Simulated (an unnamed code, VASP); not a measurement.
Cu in VASP and in the unnamed code

```
Cu
1.0
    -1.42663    1.42663    1.26200
     1.42663   -1.42663    1.26200
     1.42663    1.42663   -1.26200
Cu
1
Direct
  0.00000 0.00000 0.00000
```

Alike in both runs: task single point; functional LDA; k mesh 24 × 24 × 24; occupations gaussian, width 0.15 eV; no spin polarisation.

|  | VASP | unnamed code |
| --- | --- | --- |
| version | VASP 6.6.1 | unnamed code |
| potentials or method | VASP PAW LDA potentials, release 64 (Cu) | scalar-relativistic, plane waves, PAW |
| plane-wave cutoff (eV) | 520 | 520 |
| valence electrons in the cell | 11 | 19 |

VASP gave:

* gap on the k mesh at the Fermi level (eV): none
* pressure (GPa): 14.8
* traceless stress, the component that is largest in VASP (GPa): 2.04

Question: What did the unnamed code give for the same quantities?

Answer: gap on the k mesh at the Fermi level (eV): none; pressure (GPa): 13.8; traceless stress, the component that is largest in VASP (GPa): 1.98.

The unnamed code warns that its potentials were made for another functional, while VASP's fit it. LDA's correlation is that of Perdew and Zunger in VASP and of Perdew and Wang (1992) in the unnamed code. A gap of «none» marks a metal or a gap that the smearing closes. VASP's potentials hold 11 valence electrons a cell and the unnamed code's 19, so a difference there can come from the potentials and not from the codes.

How long it took:

|  | VASP | unnamed code |
| --- | --- | --- |
| wall time | not given | 4 s |
| run on | 1 core | 1 thread |
| processor | AMD EPYC 7R13 (Zen 3) | AMD EPYC 9R45 (Zen 5) |
| launch command | `mpirun -np 1 vasp_std > vasp.out` | `dft run input.yaml --threads 1 --pin off --max-ram 2048MiB --backend cpu --events-out ev --progress --plain --runs-dir out` |

Each time is that of a single run on a shared host, so it is rough. A time includes anything else that the run computed. The unnamed code was a development build.
